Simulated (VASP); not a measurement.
# Al3Bi2O (R3m) in VASP: a series of runs

The runs below take Al3Bi2O through single point, relaxation of cell and atoms, with PBE.

Everything below comes from runs of VASP 6.6.1. Logs are shortened: lines on timing, memory, paths and dates and some standing lists are left out, and cuts for length are marked.

## 1. The cell of the first run

It takes space group R3m (No. 160, trigonal). Conventional cell: a = 5.628 Å, b = 5.628 Å, c = 14.390 Å, α = 90.00°, β = 90.00°, γ = 120.00°. Al (site symmetry m) has 1 O at 1.85 Å within 2.5 Å. Bi (site symmetry 3m) has 9 Al at 3.25 to 3.52 Å and 4 Bi at 3.44 to 3.67 Å and 6 O at 3.98 to 4.10 Å within 4.3 Å. Within 4.3 Å of Bi (site symmetry 3m) lie 9 Al at 3.25 to 3.48 Å and 4 O at 3.42 to 3.53 Å and 4 Bi at 3.44 to 3.67 Å. O (site symmetry 3m) has 3 Al at 1.85 Å within 2.5 Å.

The cell was generated, and may not be a known phase.

## 2. Single point, PBE

The input, INCAR:

```
PREC     = Accurate       # precision mode
ENCUT    = 520            # plane-wave cutoff, eV
EDIFF    = 1E-7           # SCF threshold, eV
ISMEAR   = 0              # smearing method
SIGMA    = 0.2            # smearing width, eV
LREAL    = False          # projectors in reciprocal space
LASPH    = True           # aspherical terms in the spheres
NELM     = 100            # most SCF steps
ALGO     = Normal         # electronic algorithm
ISIF     = 2              # what is computed and relaxed
LWAVE    = False          # write WAVECAR
LCHARG   = True           # write CHGCAR
GGA      = PE             # functional
LELF     = True           # ELF
LVHAR    = True         
NBANDS   = 32             # bands
```

The input, KPOINTS:

```
Automatic mesh
0
Gamma
  4 4 4
```

The input, POSCAR:

```
Al3Bi2O
1.0
    2.8140467214      1.6246906321      4.7965616516
   -2.8140467214      1.6246906321      4.7965616516
    0.0000000000     -3.2493812642      4.7965616516
Al Bi O
3 2 1
Direct
    0.8076536578      0.3383535220      0.8076536578
    0.8076536578      0.8076536578      0.3383535220
    0.3383535220      0.8076536578      0.8076536578
    0.4308632236      0.4308632236      0.4308632236
    0.1757092267      0.1757092267      0.1757092267
    0.9382360421      0.9382360421      0.9382360421
```

Potentials or basis: VASP PAW PBE potentials, release 64 (Al, Bi_d, O).

Launch:

```
$ cat potpaw_PBE.64/Al/POTCAR potpaw_PBE.64/Bi_d/POTCAR potpaw_PBE.64/O/POTCAR > POTCAR
$ mpirun -np 1 vasp_std > vasp.out
```

OUTCAR:

```text
PREC = Accurate
   ENCUT = 520
   EDIFF = 1E-7
   ISMEAR = 0
   LREAL = False
   LASPH = True
   NELM = 100
   ISIF = 2
   GGA = PE

 ion  position               nearest neighbor table
   1  0.808  0.338  0.808-   6 1.85   2 2.64   3 2.64   2 2.99   3 2.99   5 3.25   4 3.25   4 3.25
                             5 3.48   5 3.48   4 3.52
   2  0.808  0.808  0.338-   6 1.85   3 2.64   1 2.64   1 2.99   3 2.99   5 3.25   4 3.25   4 3.25
                             5 3.48   5 3.48   4 3.52
   3  0.338  0.808  0.808-   6 1.85   2 2.64   1 2.64   2 2.99   1 2.99   5 3.25   4 3.25   4 3.25
                             5 3.48   5 3.48   4 3.52
   4  0.431  0.431  0.431-   1 3.25   3 3.25   3 3.25   1 3.25   2 3.25   2 3.25   5 3.44   5 3.44
                             5 3.44   2 3.52   1 3.52   3 3.52   5 3.67
   5  0.176  0.176  0.176-   2 3.25   1 3.25   3 3.25   4 3.44   4 3.44   4 3.44   1 3.48   3 3.48
                             1 3.48   3 3.48   2 3.48   2 3.48   4 3.67
   6  0.938  0.938  0.938-   2 1.85   1 1.85   3 1.85

  LATTYP: Found a trigonal (rhomboedric) cell.
 ALAT       =     5.7935724970
 COS(alpha) =     0.5281546152

  Lattice vectors:

 A1 = (   2.8140467214,   1.6246906321,   4.7965616516)
 A2 = (  -2.8140467214,   1.6246906321,   4.7965616516)
 A3 = (   0.0000000000,  -3.2493812642,   4.7965616516)

Analysis of symmetry for initial positions (statically):
=====================================================================
 Subroutine PRICEL returns:
 Original cell was already a primitive cell.

 Routine SETGRP: Setting up the symmetry group for a
 trigonal (rhombohedral) supercell.

 Subroutine GETGRP returns: Found  6 space group operations
 (whereof  6 operations were pure point group operations)
 out of a pool of 12 trial point group operations.

The static configuration has the point symmetry C_3v.

Analysis of symmetry for dynamics (positions and initial velocities):
=====================================================================
 Subroutine PRICEL returns:
 Original cell was already a primitive cell.

 Routine SETGRP: Setting up the symmetry group for a
 trigonal (rhombohedral) supercell.

 Subroutine GETGRP returns: Found  6 space group operations
 (whereof  6 operations were pure point group operations)
 out of a pool of 12 trial point group operations.

The dynamic configuration has the point symmetry C_3v.

 Subroutine INISYM returns: Found  6 space group operations
 (whereof  6 operations are pure point group operations),
 and found     1 'primitive' translations

----------------------------------------------------------------------------------------

                                     Primitive cell

  volume of cell :     131.5780

  direct lattice vectors                    reciprocal lattice vectors
     2.814046721  1.624690632  4.796561652     0.177680063  0.102583632  0.069494225
    -2.814046721  1.624690632  4.796561652    -0.177680063  0.102583632  0.069494225
     0.000000000 -3.249381264  4.796561652     0.000000000 -0.205167265  0.069494225

  length of vectors
     5.793572497  5.793572497  5.793572497     0.216617298  0.216617298  0.216617298

  position of ions in fractional coordinates (direct lattice)
     0.807653658  0.338353522  0.807653658
     0.807653658  0.807653658  0.338353522
     0.338353522  0.807653658  0.807653658
     0.430863224  0.430863224  0.430863224
     0.175709227  0.175709227  0.175709227
     0.938236042  0.938236042  0.938236042

  ion indices of the primitive-cell ions
   primitive index   ion index
                 1           1
                 2           2
                 3           3
                 4           4
                 5           5
                 6           6

----------------------------------------------------------------------------------------

 KPOINTS: Automatic mesh

Automatic generation of k-mesh.
 Grid dimensions read from file:
 generate k-points for:    4    4    4

 Generating k-lattice:

  Cartesian coordinates                     Fractional coordinates (reciprocal lattice)
     0.044420016  0.025645908  0.017373556     0.250000000  0.000000000 -0.000000000
    -0.044420016  0.025645908  0.017373556     0.000000000  0.250000000 -0.000000000
     0.000000000 -0.051291816  0.017373556    -0.000000000 -0.000000000  0.250000000

  Length of vectors
     0.054154325  0.054154325  0.054154325

  Shift w.r.t. Gamma in fractional coordinates (k-lattice)
     0.000000000  0.000000000  0.000000000

 Subroutine IBZKPT returns following result:
 ===========================================

 Found     13 irreducible k-points:

 Following reciprocal coordinates:
            Coordinates               Weight
  0.000000  0.000000  0.000000      1.000000
  0.250000 -0.000000  0.000000      6.000000
  0.500000 -0.000000  0.000000      3.000000
  0.250000  0.250000  0.000000      6.000000
  0.500000  0.250000  0.000000     12.000000
 -0.250000  0.250000  0.000000      6.000000
  0.500000  0.500000  0.000000      3.000000
  0.250000  0.250000  0.250000      2.000000
  0.500000  0.250000  0.250000      6.000000
 -0.250000  0.250000  0.250000      6.000000
  0.500000  0.500000  0.250000      6.000000
 -0.250000  0.500000  0.250000      6.000000
  0.500000  0.500000  0.500000      1.000000
   k-points           NKPTS =     13   k-points in BZ     NKDIM =     13   number of bands    NBANDS=     32
   number of dos      NEDOS =    301   number of ions     NIONS =      6
   total plane-waves  NPLWV = 110592
   dimension x,y,z NGX =    48 NGY =   48 NGZ =   48
   dimension x,y,z NGXF=    96 NGYF=   96 NGZF=   96
   ions per type =               3   2   1
   NGX,Y,Z   is equivalent  to a cutoff of  13.77, 13.77, 13.77 a.u.
   NGXF,Y,Z  is equivalent  to a cutoff of  27.55, 27.55, 27.55 a.u.
 SYSTEM =  unknown system
   PREC   = accura    normal or accurate (medium, high low for compatibility)
   ISTART =      0    job   : 0-new  1-cont  2-samecut
   ICHARG =      2    charge: 1-file 2-atom 10-const
   ISPIN  =      1    spin polarized calculation?
   LNONCOLLINEAR =      F non collinear calculations
   LSORBIT =      F    spin-orbit coupling
   LASPH  =      T    aspherical Exc in radial PAW
   ENCUT  =  520.0 eV  38.22 Ry    6.18 a.u.  10.77 10.77 10.77*2*pi/ulx,y,z
   NELM   =    100;   NELMIN=  2; NELMDL= -5     # of ELM steps
   EDIFF  = 0.1E-06   stopping-criterion for ELM
   LREAL  =      F    real-space projection
   EDIFFG = 0.1E-05   stopping-criterion for IOM
   NSW    =      0    number of steps for IOM
   IBRION =     -1    ionic relax: 0-MD 1-quasi-New 2-CG
   NFREE  =      0    steps in history (QN), initial steepest desc. (CG)
   ISIF   =      2    stress and relaxation
   ISYM   =      2    0-nonsym 1-usesym 2-fastsym
   POTIM  = 0.5000    time-step for ionic-motion
   TEBEG  =    0.0;   TEEND  =   0.0 temperature during run
   PSTRESS=    0.0 pullay stress
   NELECT =      45.0000    total number of electrons
   NUPDOWN=      -1.0000    fix difference up-down
   EMIN   =  10.00;   EMAX   =-10.00  energy-range for DOS
   EFERMI =   0.00;   METHOD = LEGACY
   ISMEAR =     0;   SIGMA  =   0.20  broadening in eV -4-tet -1-fermi 0-gaus
   EFERMI_NEDOS =   21; number of points for ismear=-14 and -15
   IALGO  =     38    algorithm
   IMIX   =      4    mixing-type and parameters
     AMIX     =   0.40;   BMIX     =  1.00
     AMIX_MAG =   1.60;   BMIX_MAG =  1.00
  volume/ion in A,a.u.               =      21.93       147.99
  Fermi-wavevector in a.u.,A,eV,Ry     =   1.144857  2.163466 17.833123  1.310698
  Thomas-Fermi vector in A             =   2.281548
   LORBIT       =      0    0 simple, 1 ext, 2 COOP (PROOUT), +10 PAW based schemes
   GGA     = PE    functional components
   LHFCALC =     F    Hartree Fock is set to
   AEXX    =    0.0000 exact exchange contribution
   IVDW    =     0    specifies the selected vdW correction
   LEPSILON=     F    determine dielectric tensor
   LRPA    =     F    only Hartree local field effects (RPA)
 non-spin polarized calculation
 Gauss-broadening in eV      SIGMA  =   0.20
  energy-cutoff  :      520.00
  volume of cell :      131.58
 maximum number of plane-waves:      3562
 NGX is ok and might be reduce to    48

 number of electron      45.0000001 magnetization

 Free energy of the ion-electron system (eV)
  ---------------------------------------------------
  ext. energy  EPLUGINS =         0.00000000
  ---------------------------------------------------
  free energy    TOTEN  =       -26.51678110 eV

  energy without entropy =      -26.47231015  energy(sigma->0) =      -26.49454563

 E-fermi :   6.8689     XC(G=0):  -9.7767

 val. band max:        6.8310589905   @ k =   0.5000  -0.0000   0.0000
 cond. band min:       7.0802420473   @ k =   0.5000   0.2500   0.2500
 fundamental gap:      0.2491830568
 Fermi energy:         6.8688786586

 k-point     1 :       0.0000    0.0000    0.0000
  band No.  band energies     occupation
      1     -16.1787      2.00000
      2     -16.1787      2.00000
      3     -16.1694      2.00000
      4     -16.1694      2.00000
      5     -16.1576      2.00000
      6     -15.8850      2.00000
[... 24 lines left out ...]
     31      13.7085      0.00000
     32      14.4817      0.00000

 k-point     2 :       0.2500   -0.0000    0.0000
  band No.  band energies     occupation
      1     -16.1801      2.00000
      2     -16.1777      2.00000
      3     -16.1684      2.00000
      4     -16.1680      2.00000
      5     -16.1589      2.00000
      6     -15.8869      2.00000
[... 24 lines left out ...]
     31      12.3079      0.00000
     32      13.4542      0.00000
[... 348 lines left out ...]
     31      11.6583      0.00000
     32      12.4244      0.00000

 k-point    13 :       0.5000    0.5000    0.5000
  band No.  band energies     occupation
      1     -16.1789      2.00000
      2     -16.1789      2.00000
      3     -16.1690      2.00000
      4     -16.1690      2.00000
      5     -16.1563      2.00000
      6     -15.8873      2.00000
[... 24 lines left out ...]
     31      11.1454      0.00000
     32      12.2185      0.00000

------------------------ aborting loop because EDIFF is reached ----------------------------------------

  FORCE on cell =-STRESS in cart. coord.  units (eV):
  Direction    XX          YY          ZZ          XY          YZ          ZX
  --------------------------------------------------------------------------------------
  -------------------------------------------------------------------------------------
  Total        0.4082291      0.4082291     -0.0470198      0.0000000      0.0000000      0.0000000
  in kB        4.9708577      4.9708577     -0.5725425      0.0000000      0.0000000      0.0000000
  external PRESSURE =       3.1230576 kB  Pullay stress =       0.0000000 kB

 VOLUME and BASIS-vectors are now :
 -----------------------------------------------------------------------------
  energy-cutoff  :      520.00
  volume of cell :      131.58
      direct lattice vectors                 reciprocal lattice vectors
     2.814046721  1.624690632  4.796561652     0.177680063  0.102583632  0.069494225
    -2.814046721  1.624690632  4.796561652    -0.177680063  0.102583632  0.069494225
     0.000000000 -3.249381264  4.796561652     0.000000000 -0.205167265  0.069494225

 POSITION                                       TOTAL-FORCE (eV/Angst)
 -----------------------------------------------------------------------------------
      1.32063     -0.76247      9.37085        -0.009602      0.005544     -0.003952
      0.00000      1.52494      9.37085         0.000000     -0.011087     -0.003952
     -1.32063     -0.76247      9.37085         0.009602      0.005544     -0.003952
      0.00000      0.00000      6.19999         0.000000      0.000000      0.013892
      0.00000      0.00000      2.52840         0.000000      0.000000     -0.002803
      0.00000      0.00000     13.50092         0.000000     -0.000000      0.000767
 -----------------------------------------------------------------------------------
    total drift:                                0.000000      0.000000     -0.000680

  FREE ENERGIE OF THE ION-ELECTRON SYSTEM (eV)
  ---------------------------------------------------
  free  energy   TOTEN  =       -26.5167810987 eV

  energy  without entropy=      -26.4723101525  energy(sigma->0) =      -26.49454563
```

It took 66 s on 1 thread of Intel Xeon 6975P-C (Granite Rapids), shared host; peak memory 0.33 GiB.

Results:

* Free energy: -26.5168 eV
* Pressure: 0.3 GPa
* Largest force: 0.014 eV/Å
* Band gap on the k mesh: zero (an odd number of electrons rules out a gap without spin polarisation)

Forces on the atoms (eV/Å):
```
Al  -0.010  0.006 -0.004
Al   0.000 -0.011 -0.004
Al   0.010  0.006 -0.004
Bi   0.000  0.000  0.014
Bi   0.000  0.000 -0.003
O    0.000  0.000  0.001
```

Caveat: spin-orbit coupling is left out, which moves the levels of the heavy elements.

## 3. Relaxation of cell and atoms, PBE

This run uses another cell than the first one, of 20.95 Å³/atom.

The input, INCAR:

```
SYSTEM = Al3Bi2O
ALGO = Normal
EDIFF = 1E-7
EDIFFG = -0.08
ENCUT = 600
GGA = PE
IBRION = 2
ISIF = 3
ISMEAR = 0
LASPH = .True.
LCHARG = .False.
LREAL = .False.
LWAVE = .False.
NELM = 60
NSW = 36
PREC = Accurate
SIGMA = 0.2
```

The input, KPOINTS:

```
k-points
0
Gamma
  4 4 4
  0 0 0
```

The input, POSCAR:

```
Al3Bi2O
1.0
    2.5593805300      1.4776590400      5.5383173900
   -2.5593805300      1.4776590400      5.5383173900
    0.0000000000     -2.9553180800      5.5383173900
Al Bi O
3 2 1
Direct
    0.7568927700      0.3960690200      0.7568927700
    0.7568927700      0.7568927700      0.3960690200
    0.3960690200      0.7568927700      0.7568927700
    0.4517320300      0.4517320300      0.4517320300
    0.1713956300      0.1713956300      0.1713956300
    0.9654871100      0.9654871100      0.9654871100
```

Potentials or basis: VASP PAW PBE potentials, release 64 (Al, Bi_d, O).

Launch:

```
$ cat potpaw_PBE.64/Al/POTCAR potpaw_PBE.64/Bi_d/POTCAR potpaw_PBE.64/O/POTCAR > POTCAR
$ mpirun -np 1 vasp_std > vasp.out
```

Wall time 21 min (1 thread of Intel Xeon 6975P-C (Granite Rapids), shared host); peak memory 0.41 GiB.

It converged, with:

```
Free energy                           : -26.5163 eV
Relaxed volume                        : 21.94 Å³/atom
Relaxed cell                          : a = 5.771 Å, b = 5.771 Å, c = 5.771 Å, α = 58.63°, β = 58.63°, γ = 58.63°
Space group after relaxing (to 0.1 Å) : R3m (No. 160)
Pressure after relaxing               : 0.1 GPa
Largest force after relaxing          : 0.050 eV/Å
Band gap on the k mesh                : zero (an odd number of electrons rules out a gap without spin polarisation)
```

Forces in eV/Å, atoms in the order of the input:
```
Al  -0.022  0.013 -0.011
Al   0.000 -0.025 -0.011
Al   0.022  0.013 -0.011
Bi   0.000  0.000  0.050
Bi   0.000  0.000 -0.026
O    0.000  0.000  0.010
```

Stress tensor (GPa, compression positive):
```
0.02 0.00 0.00
0.00 0.02 0.00
0.00 0.00 0.17
```

Final structure:
```
Al Bi O
1.0
     2.82556    1.63134    4.76046
    -2.82556    1.63134    4.76046
     0.00000   -3.26267    4.76046
Al Bi O
3 2 1
Direct
  0.80773 0.33787 0.80773
  0.80773 0.80773 0.33787
  0.33787 0.80773 0.80773
  0.43046 0.43046 0.43046
  0.17652 0.17652 0.17652
  0.93817 0.93817 0.93817
```

Levels at points of the mesh, in eV from the Fermi level:
```tsv
k point	band 19	band 20	band 21	band 22	band 23	band 24	band 25	band 26	band 27
(0.00, 0.00, 0.00)	-2.89	-2.65	-2.65	-2.63	-2.30	0.76	0.76	1.21	1.21
(0.50, 0.00, 0.00)	-3.63	-2.83	-1.91	-1.39	-0.05	1.05	1.16	2.59	3.44
(0.50, 0.50, 0.00)	-3.83	-2.93	-0.59	0.74	0.85	1.43	1.55	2.22	2.29
(0.50, 0.50, 0.50)	-3.94	-1.73	-1.32	-1.32	0.22	0.84	0.84	2.38	2.99
```

Caveat: the k points lie up to 0.34 Å⁻¹ apart in the final cell, too coarse for converged energies and pressures of a metal; spin-orbit coupling is left out, which moves the levels of the heavy elements; the relaxation stopped at a loose force limit of 0.08 eV/Å, so its end isn't a converged minimum.

The gap in the log of VASP goes by the Fermi energy; the results here count the filled bands.